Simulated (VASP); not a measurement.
Here is a VASP 6.6.1 calculation.

The input INCAR:

```
SYSTEM = Mo
PREC = Accurate
ENCUT = 400
EDIFF = 1E-6
ISMEAR = 0
SIGMA = 0.1
LREAL = .FALSE.
LASPH = .TRUE.
NELM = 120
ALGO = Normal
ISIF = 2
LWAVE = .FALSE.
LCHARG = .FALSE.
LDIPOL = .TRUE.
IDIPOL = 3
DIPOL = 0.5 0.5 0.500
NBANDS = 51
GGA_COMPAT = .FALSE.
NELMDL = -8
```

File KPOINTS:

```
Automatic mesh
0
G
  14 14 1
  0 0 0
```

Contents of POSCAR:

```
Mo
1.0
    2.6944861595      0.0000000000      0.0000000000
   -0.8981620532      2.5403859136      0.0000000000
    0.0000000000      0.0000000000     26.0001936830
Mo
6
Direct
    0.5000000000      0.5000000000      0.2917588605
    0.0000000000      0.0000000000      0.3725015434
    0.5000000000      0.5000000000      0.4575418988
    0.0000000000      0.0000000000      0.5424581017
    0.5000000000      0.5000000000      0.6274984569
    0.0000000000      0.0000000000      0.7082411387
```

Potentials or basis: VASP PAW LDA potentials, release 64 (Mo_sv).

The run is started by

```sh
$ cat potpaw_LDA.64/Mo_sv/POTCAR > POTCAR
$ mpirun -np 1 vasp_std > vasp.out
```

(1) Estimate the band gap on the k mesh.

(2) What does it give for the largest force?

Results:

(1) zero (bands 42 and 43 overlap by 2.34 eV).

(2) 0.070 eV/Å.

Cost: the LDA single point behind this (6 atoms in its input) took 15 min of wall time on one MPI rank of virtual AMD Turin. The host was shared with other jobs, which can slow a run.
